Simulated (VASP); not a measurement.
# LiH (Fm-3m) in VASP: a series of runs

The runs below take LiH through elastic constants, with PBEsol.

Program: VASP 6.6.1. These are calculated values, not measurements. Logs are shortened: lines on timing, memory, paths and dates and some standing lists are left out, and cuts for length are marked.

**1. The cell of the first run**

Symmetry: Fm-3m, No. 225, cubic system. Conventional cell: a = 3.729 Å, b = 3.729 Å, c = 3.729 Å, α = 90.00°, β = 90.00°, γ = 90.00°. Li (site symmetry m-3m) has 6 H at 1.86 Å within 2.5 Å. H (site symmetry m-3m) has 6 Li at 1.86 Å within 2.5 Å.

**2. Elastic constants, PBEsol**

INCAR

```
PREC     = Accurate       # precision mode
ENCUT    = 600            # plane-wave cutoff, eV
EDIFF    = 1E-8           # SCF threshold, eV
ISMEAR   = 0              # smearing method
SIGMA    = 0.01           # smearing width, eV
LREAL    = False          # projectors in reciprocal space
LASPH    = True           # aspherical terms in the spheres
NELM     = 60             # most SCF steps
ALGO     = Normal         # electronic algorithm
ISIF     = 3              # what is computed and relaxed
LWAVE    = False          # write WAVECAR
LCHARG   = True           # write CHGCAR
GGA      = PS             # functional
IBRION   = 6              # ionic algorithm
NFREE    = 2            
POTIM    = 0.015          # step
NSW      = 1              # ionic steps
```

KPOINTS

```
regular mesh
0
Gamma
  10 10 10
```

POSCAR

```
LiH
1.0
    0.0000000000      1.8645504356      1.8645504356
    1.8645504356      0.0000000000      1.8645504356
    1.8645504356      1.8645504356      0.0000000000
Li H
1 1
Direct
    0.0000000000      0.0000000000      0.0000000000
    0.5000000000      0.5000000000      0.5000000000
```

Potentials or basis: VASP PAW PBE potentials, release 64 (Li_sv, H).

Started as:

```
> cat potpaw_PBE.64/Li_sv/POTCAR potpaw_PBE.64/H/POTCAR > POTCAR
> mpirun -np 1 vasp_std > vasp.out
```

OUTCAR:

```text
PREC = Accurate
   ENCUT = 600
   EDIFF = 1E-8
   ISMEAR = 0
   LREAL = False
   LASPH = True
   NELM = 60
   ISIF = 3
   GGA = PS
   IBRION = 6
   NFREE = 2
   POTIM = 0.015
   NSW = 1

 ion  position               nearest neighbor table
   1  0.000  0.000  0.000-
   2  0.500  0.500  0.500-

  LATTYP: Found a face centered cubic cell.
 ALAT       =     3.7291008712

  Lattice vectors:

 A1 = (   0.0000000000,   1.8645504356,   1.8645504356)
 A2 = (   1.8645504356,   0.0000000000,   1.8645504356)
 A3 = (   1.8645504356,   1.8645504356,   0.0000000000)

Analysis of symmetry for initial positions (statically):
=====================================================================
 Subroutine PRICEL returns:
 Original cell was already a primitive cell.

 Routine SETGRP: Setting up the symmetry group for a
 face centered cubic supercell.

 Subroutine GETGRP returns: Found 48 space group operations
 (whereof 48 operations were pure point group operations)
 out of a pool of 48 trial point group operations.

The static configuration has the point symmetry O_h .

Analysis of symmetry for dynamics (positions and initial velocities):
=====================================================================
 Subroutine PRICEL returns:
 Original cell was already a primitive cell.

 Routine SETGRP: Setting up the symmetry group for a
 face centered cubic supercell.

 Subroutine GETGRP returns: Found 48 space group operations
 (whereof 48 operations were pure point group operations)
 out of a pool of 48 trial point group operations.

The dynamic configuration has the point symmetry O_h .

 Subroutine INISYM returns: Found 48 space group operations
 (whereof 48 operations are pure point group operations),
 and found     1 'primitive' translations

[... 341 lines left out ...]
 Fermi energy:         1.4316316989

 k-point     1 :       0.0000    0.0000    0.0000
  band No.  band energies     occupation
      1     -42.3181      2.00000
      2      -5.0886      2.00000
      3      20.4038      0.00000
      4      21.2953      0.00000
      5      21.2953      0.00000
      6      21.3147      0.00000
[... 199 lines left out ...]
 k-point    24 :       0.4000    0.3000    0.0000
  band No.  band energies     occupation
      1     -42.2030      2.00000
      2      -1.6427      2.00000
      3       8.4903      0.00000
      4      12.5997      0.00000
      5      14.1330      0.00000
      6      19.2072      0.00000

 [... further k-points ...]
[... 5 lines left out ...]
  --------------------------------------------------------------------------------------
  -------------------------------------------------------------------------------------
  Total        0.8079747      0.8046153      0.8046153      0.0000000      0.0000000      0.0000000
  in kB       99.8518153     99.4366429     99.4366429      0.0000000      0.0000000      0.0000000
  external PRESSURE =      99.5750337 kB  Pullay stress =       0.0000000 kB
[... 17 lines left out ...]
  FREE ENERGIE OF THE ION-ELECTRON SYSTEM (eV)
  ---------------------------------------------------
  free  energy   TOTEN  =        -6.0424024076 eV

  energy  without entropy=       -6.0424024076  energy(sigma->0) =       -6.04240241

 INTERNAL STRAIN TENSORS FROM STRAINED CELLS
 ============================================

 INTERNAL STRAIN TENSOR FOR ION    1 for displacements in x,y,z  (eV/Angst):
          X           Y           Z          XY          YZ          ZX
  --------------------------------------------------------------------------------
  x    -0.00000     0.00000    -0.00000     0.00000     0.00000     0.00000
  y    -0.00000    -0.00000     0.00000     0.00000     0.00000     0.00000
  z    -0.00000    -0.00000    -0.00000     0.00000    -0.00000     0.00000

 INTERNAL STRAIN TENSORS FROM DISPLACED ATOMS
 ============================================

 INTERNAL STRAIN TENSOR FOR ION    1 for displacements in x,y,z  (eV/Angst):
          X           Y           Z          XY          YZ          ZX
  --------------------------------------------------------------------------------
  x     0.00000     0.00000     0.00000     0.00000     0.00000     0.00000
  y     0.00000     0.00000     0.00000     0.00000     0.00000     0.00000
  z     0.00000     0.00000     0.00000     0.00000     0.00000     0.00000

 INTERNAL STRAIN TENSOR FOR ION    2 for displacements in x,y,z  (eV/Angst):
          X           Y           Z          XY          YZ          ZX
  --------------------------------------------------------------------------------
  x     0.00000     0.00000     0.00000     0.00000     0.00000     0.00000
  y     0.00000     0.00000     0.00000     0.00000     0.00000     0.00000
  z     0.00000     0.00000     0.00000     0.00000     0.00000     0.00000

 Eigenvectors and eigenvalues of the dynamical matrix
 ----------------------------------------------------

   1 f  =   24.696313 THz   155.171513 2PiTHz  823.780340 cm-1   102.135699 meV
             X         Y         Z           dx          dy          dz
      0.000000  0.000000  0.000000     0.352870    0.000000    0.000000
      1.864550  1.864550  1.864550    -0.935673    0.000000    0.000000
[... 21 lines left out ...]
   6 f/i=    0.012223 THz     0.076801 2PiTHz    0.407722 cm-1     0.050551 meV
             X         Y         Z           dx          dy          dz
      0.000000  0.000000  0.000000    -0.008254   -0.933231   -0.067038
      1.864550  1.864550  1.864550    -0.003113   -0.351949   -0.025282

--------------------------------------------------------------------------------------------------------

 ELASTIC MODULI CONTR FROM IONIC RELAXATION (kBar)
 Direction    XX          YY          ZZ          XY          YZ          ZX
 --------------------------------------------------------------------------------
 XX           0.0000      0.0000      0.0000      0.0000      0.0000      0.0000
 YY           0.0000      0.0000      0.0000      0.0000      0.0000      0.0000
 ZZ           0.0000      0.0000      0.0000      0.0000      0.0000      0.0000
 XY           0.0000      0.0000      0.0000      0.0000      0.0000      0.0000
 YZ           0.0000      0.0000      0.0000      0.0000      0.0000      0.0000
 ZX           0.0000      0.0000      0.0000      0.0000      0.0000      0.0000
 --------------------------------------------------------------------------------

 TOTAL ELASTIC MODULI (kBar)
 Direction    XX          YY          ZZ          XY          YZ          ZX
 --------------------------------------------------------------------------------
 XX        1572.5141     84.6211     84.6211      0.0000     -0.0000     -0.0000
 YY          84.6211   1572.5141     84.6211     -0.0000      0.0000      0.0000
 ZZ          84.6211     84.6211   1572.5141     -0.0000     -0.0000     -0.0000
 XY           0.0000     -0.0000     -0.0000    589.7066      0.0000      0.0000
 YZ          -0.0000      0.0000     -0.0000      0.0000    589.7066      0.0000
 ZX          -0.0000      0.0000     -0.0000      0.0000      0.0000    589.7066
 --------------------------------------------------------------------------------
```

Wall time 1.8 min (1 thread of Intel Xeon 6975P-C, shared host); peak memory 0.18 GiB.

What came out:

| Item | Value |
| --- | --- |
| Elastic constants C11, C12, C44 | 167, 18, 59 GPa |
| Voigt bulk modulus | 68 GPa |
| Highest phonon frequency at Γ, LO-TO splitting left out | 824 cm⁻¹ |

Phonon frequencies in cm⁻¹ (negative: imaginary):
| q point | frequencies |
| --- | --- |
| (0.000, 0.000, 0.000) | 0 0 0 824 824 824 |

Elastic tensor in Voigt notation (GPa, in the Cartesian axes of the cell as first typed):
```
167  18  18   0   0   0
 18 167  18   0   0   0
 18  18 167   0   0   0
  0   0   0  59   0   0
  0   0   0   0  59   0
  0   0   0   0   0  59
```

Clamped-ion elastic tensor (GPa):
```
167  18  18   0   0   0
 18 167  18   0   0   0
 18  18 167   0   0   0
  0   0   0  59   0   0
  0   0   0   0  59   0
  0   0   0   0   0  59
```

Pressure term: the cell is under a pressure of 10.0 GPa, the mean of the first three numbers on the first "in kB" line of OUTCAR. That line isn't among those quoted here. With IBRION = 6, VASP's tables follow a convention in which the nine constants of the upper-left block (C11, C12, …, C33) lack the cell's pressure, while stability, moduli and sound speeds follow from the slopes of stress against strain, which include it. So 10.0 GPa was added to those nine, and the others, such as C44, are unchanged. That makes C11 167 GPa in place of 157, and the Voigt bulk modulus 68 GPa in place of 58. The table in the OUTCAR excerpt is as VASP printed it.

Caveat: the cell is under stress, which shifts elastic constants; the cutoff is under 1.25 times the usual one of these potentials, so pressure, stress and relaxed cells hold a basis-set (Pulay) error; the PAW data sets were made with another functional, which shifts forces and pressure a little.

**3. Elastic constants, PBEsol**

This run uses another cell than the first one, of 7.89 Å³/atom, 1.216 times its volume.

INCAR

```
ALGO = Normal
EDIFF = 1E-8
ENCUT = 600
GGA = PS
IBRION = 6
ISIF = 3
ISMEAR = 0
LASPH = True
LCHARG = False
LREAL = False
LWAVE = False
NELM = 60
NFREE = 2
NSW = 1
POTIM = 0.015
PREC = Accurate
SIGMA = 0.01
```

KPOINTS

```
k-points
0
Gamma
  10 10 10
```

POSCAR

```
LiH
1.0
    0.0000000000      1.9903705028      1.9903705028
    1.9903705028      0.0000000000      1.9903705028
    1.9903705028      1.9903705028      0.0000000000
Li H
1 1
Direct
    0.0000000000      0.0000000000      0.0000000000
    0.5000000000      0.5000000000      0.5000000000
```

Potentials or basis: VASP PAW PBE potentials, release 64 (Li_sv, H).

Started as:

```
> cat potpaw_PBE.64/Li_sv/POTCAR potpaw_PBE.64/H/POTCAR > POTCAR
> mpirun -np 1 vasp_std > vasp.out
```

It took 1.8 min on 1 thread of Intel Xeon 6975P-C, shared host; peak memory 0.18 GiB.

The run converged. Its results:

| Property | Result |
| --- | --- |
| Elastic constants C11, C12, C44 | 90, 10, 48 GPa |
| Voigt bulk modulus | 37 GPa |
| Highest phonon frequency at Γ, LO-TO splitting left out | 626 cm⁻¹ |

Phonon frequencies in cm⁻¹ (negative: imaginary):
```
              q point           frequencies
(0.000, 0.000, 0.000)  -1 -1 -1 626 626 626
```

Elastic tensor in Voigt notation (GPa, in the Cartesian axes of the cell as first typed):
```
90 10 10  0  0  0
10 90 10  0  0  0
10 10 90  0  0  0
 0  0  0 48  0  0
 0  0  0  0 48  0
 0  0  0  0  0 48
```

Clamped-ion elastic tensor (GPa):
```
90 10 10  0  0  0
10 90 10  0  0  0
10 10 90  0  0  0
 0  0  0 48  0  0
 0  0  0  0 48  0
 0  0  0  0  0 48
```

Pressure term: here the cell is under a tension of 0.17 GPa (a pressure of −0.17 GPa), so 0.17 GPa was taken from the nine constants of the upper-left block (C11, C12, …, C33). That makes C11 90 GPa in place of 91.

Caveat: the cutoff is under 1.25 times the usual one of these potentials, so pressure, stress and relaxed cells hold a basis-set (Pulay) error; the PAW data sets were made with another functional, which shifts forces and pressure a little.
